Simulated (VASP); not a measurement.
Wanted: the native input for a VASP 6.6.1 run.

| Item | Value |
| --- | --- |
| Task | single point |
| Functional | PBEsol |
| Potentials or basis | VASP PAW PBE potentials, release 64 (Lu, N) |
| Cutoff | 600 eV |
| k mesh | 4 × 4 × 4 |
| Occupations | gaussian, width 0.1 eV |
| Spin | no spin polarisation |
| Dipole correction | no |
| Further INCAR settings | ALGO = Normal; EDIFF = 1e-06; NBANDS = 122 |

The structure of Lu2N lies in POSCAR:

```
Lu2N
1.0
    0.0000000000      4.7612641882      4.7612641882
    4.7612641882      0.0000000000      4.7612641882
    4.7612641882      4.7612641882      0.0000000000
Lu N
8 4
Direct
    0.8802842765      0.3591471704      0.8802842765
    0.3591471704      0.8802842765      0.8802842765
    0.3697157235      0.3697157235      0.3697157235
    0.8908528296      0.3697157235      0.3697157235
    0.3697157235      0.8908528296      0.3697157235
    0.3697157235      0.3697157235      0.8908528296
    0.8802842765      0.8802842765      0.8802842765
    0.8802842765      0.8802842765      0.3591471704
    0.6250000000      0.1250000000      0.1250000000
    0.1250000000      0.6250000000      0.1250000000
    0.1250000000      0.1250000000      0.6250000000
    0.1250000000      0.1250000000      0.1250000000
```

One way to write it, as run:

INCAR

```
PREC = Accurate ; ENCUT = 600
EDIFF = 1E-6 ; ISMEAR = 0
SIGMA = 0.1 ; LREAL = False
LASPH = True ; NELM = 120
ALGO = Normal ; ISIF = 2
LWAVE = False ; LCHARG = True
GGA = PS ; LELF = True
LVHAR = True ; NBANDS = 122
GGA_COMPAT = False
```

KPOINTS

```
Automatic mesh
0
Gamma
  4 4 4
```

Potentials or basis: VASP PAW PBE potentials, release 64 (Lu, N).

Command:

```console
$ cat potpaw_PBE.64/Lu/POTCAR potpaw_PBE.64/N/POTCAR > POTCAR
$ mpirun -np 1 vasp_std > vasp.out
```

Results of the run:

```
Pressure               : 0.5 GPa
Largest force          : 0.057 eV/Å
Band gap on the k mesh : zero (bands 110 and 111 overlap by 0.82 eV)
```

Caveat: the PAW data sets were made with another functional, which shifts forces and pressure a little; spin-orbit coupling is left out, which moves the levels of the heavy elements.

It took 18 min on 1 thread of Oxide Virtual Turin-like Processor, on a shared host, peak memory 0.47 GiB.
